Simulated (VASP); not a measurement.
# Ba4Er (P4/mmm) in VASP: further runs

Ba4Er is run at these levels: PBE; tasks: single point.

All numbers are computed with VASP 6.6.1; they aren't measurements. Logs are shortened: lines on timing, memory, paths and dates and some standing lists are left out, and cuts for length are marked.

## Step 1: The cell of the first run

Symmetry: P4/mmm, No. 123, tetragonal system. The conventional cell has a = 6.208 Å, b = 6.208 Å, c = 8.466 Å, α = 90.00°, β = 90.00°, γ = 90.00°. Within 4.9 Å of Ba (site symmetry 2mm) lie 2 Er at 3.76 Å and 6 Ba at 4.21 to 4.39 Å. Within 4.9 Å of Er (site symmetry 4/mmm) lie 8 Ba at 3.76 Å.

The cell was generated, and may not be a known phase.

## Step 2: Single point, PBE

Input file INCAR:

```
PREC = Accurate
ENCUT = 500
EDIFF = 1E-6
ISMEAR = 0
SIGMA = 0.2
LREAL = False
LASPH = True
NELM = 200
ALGO = Normal
ISIF = 2
LWAVE = False
LCHARG = True
GGA = PE
LELF = True
LVHAR = True
NBANDS = 32
GGA_COMPAT = False
LMAXMIX = 6
```

Input file KPOINTS:

```
regular mesh
0
Gamma
  3 3 3
```

Input file POSCAR:

```
Ba4Er
1.0
    6.2077199953      0.0000000000      0.0000000000
    0.0000000000      6.2077199953      0.0000000000
    0.0000000000      0.0000000000      8.4663276440
Ba Er
4 1
Direct
    0.0000000000      0.5000000000      0.2511526855
    0.5000000000      0.0000000000      0.2511526855
    0.0000000000      0.5000000000      0.7488473145
    0.5000000000      0.0000000000      0.7488473145
    0.5000000000      0.5000000000      0.0000000000
```

Potentials or basis: VASP PAW PBE potentials, release 64 (Ba_sv, Er_3), 4f in core.

The run is started by

```sh
> cat potpaw_PBE.64/Ba_sv/POTCAR potpaw_PBE.64/Er_3/POTCAR > POTCAR
> mpirun -np 1 vasp_std > vasp.out
```

OUTCAR:

```text
PREC = Accurate
   ENCUT = 500
   EDIFF = 1E-6
   ISMEAR = 0
   LREAL = False
   LASPH = True
   NELM = 200
   ISIF = 2
   GGA = PE

 ion  position               nearest neighbor table
   1  0.000  0.500  0.251-   5 3.76   5 3.76   3 4.21   3 4.25   2 4.39   2 4.39   2 4.39   2 4.39

   2  0.500  0.000  0.251-   5 3.76   5 3.76   4 4.21   4 4.25   1 4.39   1 4.39   1 4.39   1 4.39

   3  0.000  0.500  0.749-   5 3.76   5 3.76   1 4.21   1 4.25   4 4.39   4 4.39   4 4.39   4 4.39

   4  0.500  0.000  0.749-   5 3.76   5 3.76   2 4.21   2 4.25   3 4.39   3 4.39   3 4.39   3 4.39

   5  0.500  0.500  0.000-   1 3.76   2 3.76   3 3.76   4 3.76   2 3.76   4 3.76   1 3.76   3 3.76

  LATTYP: Found a simple tetragonal cell.
 ALAT       =     6.2077199953
 C/A-ratio  =     1.3638385189

  Lattice vectors:

 A1 = (   6.2077199953,   0.0000000000,   0.0000000000)
 A2 = (   0.0000000000,   6.2077199953,   0.0000000000)
 A3 = (   0.0000000000,   0.0000000000,   8.4663276440)

Analysis of symmetry for initial positions (statically):
=====================================================================
 Subroutine PRICEL returns:
 Original cell was already a primitive cell.

 Routine SETGRP: Setting up the symmetry group for a
 simple tetragonal supercell.

 Subroutine GETGRP returns: Found 16 space group operations
 (whereof 16 operations were pure point group operations)
 out of a pool of 16 trial point group operations.

The static configuration has the point symmetry D_4h.

Analysis of symmetry for dynamics (positions and initial velocities):
=====================================================================
 Subroutine PRICEL returns:
 Original cell was already a primitive cell.

 Routine SETGRP: Setting up the symmetry group for a
 simple tetragonal supercell.

 Subroutine GETGRP returns: Found 16 space group operations
 (whereof 16 operations were pure point group operations)
 out of a pool of 16 trial point group operations.

The dynamic configuration has the point symmetry D_4h.

 Subroutine INISYM returns: Found 16 space group operations
 (whereof 16 operations are pure point group operations),
 and found     1 'primitive' translations

----------------------------------------------------------------------------------------

                                     Primitive cell

  volume of cell :     326.2566

[... 74 lines left out ...]
   NELM   =    200;   NELMIN=  2; NELMDL= -5     # of ELM steps
   EDIFF  = 0.1E-05   stopping-criterion for ELM
   LREAL  =      F    real-space projection
   EDIFFG = 0.1E-04   stopping-criterion for IOM
   NSW    =      0    number of steps for IOM
   IBRION =     -1    ionic relax: 0-MD 1-quasi-New 2-CG
   NFREE  =      0    steps in history (QN), initial steepest desc. (CG)
   ISIF   =      2    stress and relaxation
   ISYM   =      2    0-nonsym 1-usesym 2-fastsym
   POTIM  = 0.5000    time-step for ionic-motion
   TEBEG  =    0.0;   TEEND  =   0.0 temperature during run
   PSTRESS=    0.0 pullay stress
   NELECT =      49.0000    total number of electrons
   NUPDOWN=      -1.0000    fix difference up-down
   EMIN   =  10.00;   EMAX   =-10.00  energy-range for DOS
   EFERMI =   0.00;   METHOD = LEGACY
   ISMEAR =     0;   SIGMA  =   0.20  broadening in eV -4-tet -1-fermi 0-gaus
   EFERMI_NEDOS =   21; number of points for ismear=-14 and -15
   IALGO  =     38    algorithm
   IMIX   =      4    mixing-type and parameters
     AMIX     =   0.40;   BMIX     =  1.00
     AMIX_MAG =   1.60;   BMIX_MAG =  1.00
  volume/ion in A,a.u.               =      65.25       440.34
  Fermi-wavevector in a.u.,A,eV,Ry     =   0.870203  1.644445 10.303049  0.757253
  Thomas-Fermi vector in A             =   1.989134
   LORBIT       =      0    0 simple, 1 ext, 2 COOP (PROOUT), +10 PAW based schemes
   GGA     = PE    functional components
   LHFCALC =     F    Hartree Fock is set to
   AEXX    =    0.0000 exact exchange contribution
   IVDW    =     0    specifies the selected vdW correction
   LEPSILON=     F    determine dielectric tensor
   LRPA    =     F    only Hartree local field effects (RPA)
 non-spin polarized calculation
 Gauss-broadening in eV      SIGMA  =   0.20
  energy-cutoff  :      500.00
  volume of cell :      326.26
 maximum number of plane-waves:      8291
 NGX is ok and might be reduce to    48

 number of electron      49.0000004 magnetization

 Free energy of the ion-electron system (eV)
  ---------------------------------------------------
  ext. energy  EPLUGINS =         0.00000000
  ---------------------------------------------------
  free energy    TOTEN  =        -9.53736258 eV

  energy without entropy =       -9.26977748  energy(sigma->0) =       -9.40357003

 E-fermi :   1.1408     XC(G=0):  -7.1462

 val. band max:        1.1270774540   @ k =   0.3333   0.0000   0.0000
 cond. band min:       1.1436349979   @ k =   0.3333   0.0000   0.3333
 fundamental gap:      0.0165575439
 Fermi energy:         1.1408316876

 k-point     1 :       0.0000    0.0000    0.0000
  band No.  band energies     occupation
      1     -27.7480      2.00000
      2     -27.7224      2.00000
      3     -27.7144      2.00000
      4     -27.6886      2.00000
      5     -24.4236      2.00000
      6     -24.4202      2.00000
[... 199 lines left out ...]
     31       2.4046      0.00000
     32       2.4744      0.00000

------------------------ aborting loop because EDIFF is reached ----------------------------------------

  FORCE on cell =-STRESS in cart. coord.  units (eV):
  Direction    XX          YY          ZZ          XY          YZ          ZX
  --------------------------------------------------------------------------------------
  -------------------------------------------------------------------------------------
  Total        0.0833154      0.0833154      0.6369784      0.0000000      0.0000000      0.0000000
  in kB        0.4091444      0.4091444      3.1280667      0.0000000      0.0000000      0.0000000
  external PRESSURE =       1.3154518 kB  Pullay stress =       0.0000000 kB

 VOLUME and BASIS-vectors are now :
 -----------------------------------------------------------------------------
  energy-cutoff  :      500.00
  volume of cell :      326.26
      direct lattice vectors                 reciprocal lattice vectors
     6.207719995  0.000000000  0.000000000     0.161089740  0.000000000  0.000000000
     0.000000000  6.207719995  0.000000000     0.000000000  0.161089740  0.000000000
     0.000000000  0.000000000  8.466327644     0.000000000  0.000000000  0.118114966

 POSITION                                       TOTAL-FORCE (eV/Angst)
 -----------------------------------------------------------------------------------
      0.00000      3.10386      2.12634         0.000000     -0.000000      0.023590
      3.10386      0.00000      2.12634         0.000000      0.000000      0.023590
      0.00000      3.10386      6.33999        -0.000000     -0.000000     -0.023590
      3.10386      0.00000      6.33999         0.000000      0.000000     -0.023590
      3.10386      3.10386      0.00000         0.000000      0.000000     -0.000000
 -----------------------------------------------------------------------------------
    total drift:                                0.000000      0.000000     -0.000000

  FREE ENERGIE OF THE ION-ELECTRON SYSTEM (eV)
  ---------------------------------------------------
  free  energy   TOTEN  =        -9.5373625755 eV

  energy  without entropy=       -9.2697774821  energy(sigma->0) =       -9.40357003
```

It took 62 s on 1 thread of AMD EPYC 9R45 (Zen 5), shared host; peak memory 0.34 GiB.

Results:

```yaml
Free_energy: -9.5374 eV
Pressure: 0.1 GPa
Largest_force: 0.024 eV/Å
Band_gap_on_the_k_mesh: zero (an odd number of electrons rules out a gap without spin polarisation)
```

Forces on the atoms (eV/Å):
```
Ba   0.000  0.000  0.024
Ba   0.000  0.000  0.024
Ba   0.000  0.000 -0.024
Ba   0.000  0.000 -0.024
Er   0.000  0.000  0.000
```

Stress tensor (GPa, compression positive):
```
0.04 0.00 0.00
0.00 0.04 0.00
0.00 0.00 0.31
```

Caveat: spin-orbit coupling is left out, which moves the levels of the heavy elements; the 4f electrons are frozen in the core, so they carry no moment and show no levels.

## Step 3: Single point, PBE

This run uses another cell than the first one, of 70.75 Å³/atom.

Input file INCAR:

```
PREC     = Accurate       # precision mode
ENCUT    = 500            # plane-wave cutoff, eV
EDIFF    = 1E-6           # SCF threshold, eV
ISMEAR   = 0              # smearing method
SIGMA    = 0.2            # smearing width, eV
LREAL    = F              # projectors in reciprocal space
LASPH    = T              # aspherical terms in the spheres
NELM     = 200            # most SCF steps
ALGO     = Normal         # electronic algorithm
ISIF     = 2              # what is computed and relaxed
LWAVE    = F              # write WAVECAR
LCHARG   = F              # write CHGCAR
GGA      = PE             # functional
NBANDS   = 32             # bands
GGA_COMPAT= F            
LMAXMIX  = 6              # l up to which the mixer works
```

Input file KPOINTS:

```
Automatic mesh
0
Gamma
  3 3 3
```

Input file POSCAR:

```
Ba4Er
1.0
    7.2796154003      0.0000000000      0.0000000000
    0.0000000000      7.2796154003      0.0000000000
    0.0000000000      0.0000000000      6.6755604859
Ba Er
4 1
Direct
    0.0000000000      0.5000000000      0.5000000000
    0.5000000000      0.0000000000      0.5000000000
    0.5000000000      0.5000000000      0.0000000000
    0.0000000000      0.0000000000      0.5000000000
    0.5000000000      0.5000000000      0.5000000000
```

Potentials or basis: VASP PAW PBE potentials, release 64 (Ba_sv, Er_3), 4f in core.

The run is started by

```sh
> cat potpaw_PBE.64/Ba_sv/POTCAR potpaw_PBE.64/Er_3/POTCAR > POTCAR
> mpirun -np 1 vasp_std > vasp.out
```

OUTCAR:

```text
PREC = Accurate
   ENCUT = 500
   EDIFF = 1E-6
   ISMEAR = 0
   LREAL = F
   LASPH = T
   NELM = 200
   ISIF = 2
   GGA = PE

 ion  position               nearest neighbor table
   1  0.000  0.500  0.500-   4 3.64   5 3.64   4 3.64   5 3.64
   2  0.500  0.000  0.500-   4 3.64   5 3.64   5 3.64   4 3.64
   3  0.500  0.500  0.000-   5 3.34   5 3.34
   4  0.000  0.000  0.500-   1 3.64   2 3.64   1 3.64   2 3.64
   5  0.500  0.500  0.500-   3 3.34   3 3.34   1 3.64   2 3.64   2 3.64   1 3.64

  LATTYP: Found a simple tetragonal cell.
 ALAT       =     7.2796154003
 C/A-ratio  =     0.9170210401

  Lattice vectors:

 A1 = (   7.2796154003,   0.0000000000,   0.0000000000)
 A2 = (   0.0000000000,   7.2796154003,   0.0000000000)
 A3 = (   0.0000000000,   0.0000000000,   6.6755604859)

Analysis of symmetry for initial positions (statically):
=====================================================================
 Subroutine PRICEL returns:
 Original cell was already a primitive cell.

[... 156 lines left out ...]

 E-fermi :   0.7254     XC(G=0):  -6.7313

 val. band max:        0.7147552243   @ k =   0.3333   0.0000   0.0000
 cond. band min:       0.7348132430   @ k =   0.0000   0.0000   0.0000
 fundamental gap:      0.0200580187
 Fermi energy:         0.7253615983

 k-point     1 :       0.0000    0.0000    0.0000
  band No.  band energies     occupation
      1     -28.5937      2.00000
      2     -27.9753      2.00000
      3     -27.9646      2.00000
      4     -27.9527      2.00000
      5     -24.7537      2.00000
      6     -24.7107      2.00000
[... 199 lines left out ...]
     31       2.0456      0.00000
     32       2.2380      0.00000

------------------------ aborting loop because EDIFF is reached ----------------------------------------

  FORCE on cell =-STRESS in cart. coord.  units (eV):
  Direction    XX          YY          ZZ          XY          YZ          ZX
  --------------------------------------------------------------------------------------
  -------------------------------------------------------------------------------------
  Total        0.9622149      0.9622149      1.1976705      0.0000000      0.0000000      0.0000000
  in kB        4.3579081      4.3579081      5.4242955      0.0000000      0.0000000      0.0000000
  external PRESSURE =       4.7133705 kB  Pullay stress =       0.0000000 kB

 VOLUME and BASIS-vectors are now :
 -----------------------------------------------------------------------------
  energy-cutoff  :      500.00
  volume of cell :      353.76
      direct lattice vectors                 reciprocal lattice vectors
     7.279615400  0.000000000  0.000000000     0.137369895  0.000000000  0.000000000
     0.000000000  7.279615400  0.000000000     0.000000000  0.137369895  0.000000000
     0.000000000  0.000000000  6.675560486     0.000000000  0.000000000  0.149800156

 POSITION                                       TOTAL-FORCE (eV/Angst)
 -----------------------------------------------------------------------------------
      0.00000      3.63981      3.33778         0.000000      0.000000      0.000000
      3.63981      0.00000      3.33778         0.000000      0.000000      0.000000
      3.63981      3.63981      0.00000         0.000000      0.000000      0.000000
      0.00000      0.00000      3.33778         0.000000      0.000000      0.000000
      3.63981      3.63981      3.33778         0.000000      0.000000      0.000000
 -----------------------------------------------------------------------------------
    total drift:                                0.000000      0.000000      0.000000

  FREE ENERGIE OF THE ION-ELECTRON SYSTEM (eV)
  ---------------------------------------------------
  free  energy   TOTEN  =        -8.3867824888 eV

  energy  without entropy=       -8.1593518647  energy(sigma->0) =       -8.27306718
```

OSZICAR:

```text
N       E                     dE             d eps       ncg     rms          rms(c)
DAV:   1     0.433647330544E+03    0.43365E+03   -0.18367E+04   528   0.119E+03
DAV:   2     0.278818189335E+02   -0.40577E+03   -0.39764E+03   744   0.322E+02
DAV:   3    -0.707997350125E+01   -0.34962E+02   -0.34013E+02   656   0.936E+01
DAV:   4    -0.939353690634E+01   -0.23136E+01   -0.22215E+01   696   0.160E+01
DAV:   5    -0.956521737369E+01   -0.17168E+00   -0.16723E+00   504   0.372E+00    0.156E+01
DAV:   6    -0.869475884449E+01    0.87046E+00   -0.49343E+00   688   0.692E+00    0.569E+00
DAV:   7    -0.850488334459E+01    0.18988E+00   -0.18897E+00   584   0.455E+00    0.518E+00
DAV:   8    -0.838435775940E+01    0.12053E+00   -0.47259E-01   616   0.211E+00    0.857E-01
DAV:   9    -0.838605065783E+01   -0.16929E-02   -0.69909E-02   624   0.808E-01    0.232E-01
DAV:  10    -0.838629416511E+01   -0.24351E-03   -0.46600E-03   616   0.310E-01    0.144E-01
DAV:  11    -0.838674208862E+01   -0.44792E-03   -0.11131E-03   536   0.157E-01    0.325E-02
DAV:  12    -0.838675658822E+01   -0.14500E-04   -0.18857E-04   664   0.607E-02    0.355E-02
DAV:  13    -0.838678159070E+01   -0.25002E-04   -0.61172E-05   608   0.329E-02    0.100E-02
DAV:  14    -0.838678248883E+01   -0.89812E-06   -0.65395E-06   456   0.923E-03
   1 F= -.83867825E+01 E0= -.82730672E+01  d E =-.227431E+00
```

stdout:

```text
POSCAR found type information on POSCAR BaEr
 POSCAR found :  2 types and       5 ions
 scaLAPACK will be used
 LDA part: xc-table for (Slater+PW92), standard interpolation
 POSCAR, INCAR and KPOINTS ok, starting setup
 FFT: planning ... GRIDC
 FFT: planning ... GRID_SOFT
 FFT: planning ... GRID
 WAVECAR not read
 entering main loop
```

Wall time 50 s (1 thread of AMD EPYC 9R45 (Zen 5), shared host); peak memory 0.36 GiB.

Results:

```
Free energy            : -8.3868 eV
Pressure               : 0.5 GPa
Band gap on the k mesh : zero (an odd number of electrons rules out a gap without spin polarisation)
```

Stress tensor (GPa, compression positive):
```
0.44 0.00 0.00
0.00 0.44 0.00
0.00 0.00 0.54
```

Levels at points of the mesh, in eV from the Fermi level:
```csv
k point,band 21,band 22,band 23,band 24,band 25,band 26,band 27,band 28,band 29,band 30
"(0.00, 0.00, 0.00)",-1.03,-0.77,-0.52,-0.52,-0.10,0.01,0.05,0.41,0.87,0.87
```

Caveat: spin-orbit coupling is left out, which moves the levels of the heavy elements; the 4f electrons are frozen in the core, so they carry no moment and show no levels.

The gap in the log of VASP goes by the Fermi energy; the results here count the filled bands.